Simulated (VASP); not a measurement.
Write the native input for VASP 6.6.1 that does the following.

```
Task                   : single point
Functional             : PBEsol
Dispersion             : D4
Potentials or basis    : VASP PAW PBE potentials, release 64 (S, W_sv)
Cutoff                 : 400 eV
k mesh                 : 12 × 12 × 1
Occupations            : gaussian, width 0.03 eV
Spin                   : no spin polarisation
Dipole correction      : yes
Further INCAR settings : ALGO = Normal; EDIFF = 1e-06; NBANDS = 20; NELMDL = -8
```

The structure of WS2 lies in POSCAR:

```
WS2
1.0
    3.1307380492      0.0000000000      0.0000000000
   -1.5653690246      2.7112986832      0.0000000000
    0.0000000000      0.0000000000     30.0800000023
S W
2 1
Direct
    0.6666666667      0.3333333333      0.2326980207
    0.6666666667      0.3333333333      0.3371158091
    0.3333333333      0.6666666667      0.2849069149
```

These files were run (other wordings do the same):

INCAR

```
SYSTEM = WS2
PREC = Accurate
ENCUT = 400
EDIFF = 1E-6
ISMEAR = 0
SIGMA = 0.03
LREAL = .False.
LASPH = .True.
NELM = 120
ALGO = Normal
ISIF = 2
LWAVE = .False.
LCHARG = .False.
LDIPOL = .True.
IDIPOL = 3
DIPOL = 0.5 0.5 0.285
GGA = PS
IVDW = 13
NBANDS = 20
GGA_COMPAT = .False.
NELMDL = -8
```

KPOINTS

```
Automatic mesh
0
Gamma
  12 12 1
  0 0 0
```

Potentials or basis: VASP PAW PBE potentials, release 64 (S, W_sv).

Run with:

```console
$ cat potpaw_PBE.64/S/POTCAR potpaw_PBE.64/W_sv/POTCAR > POTCAR
$ mpirun -np 1 vasp_std > vasp.out
```

It gave:

```json
{
 "Largest force": "0.017 eV/Å",
 "Band gap on the k mesh": "2.00 eV (least direct gap 2.01 eV)",
 "Dispersion energy per atom": "-0.175 eV"
}
```

Caveat: the PAW data sets were made with another functional, which shifts forces and pressure a little; spin-orbit coupling is left out, which moves the levels of the heavy elements.

Wall time 94 s on 1 thread of Intel Xeon 8481C (shared host), peak memory 0.28 GiB.
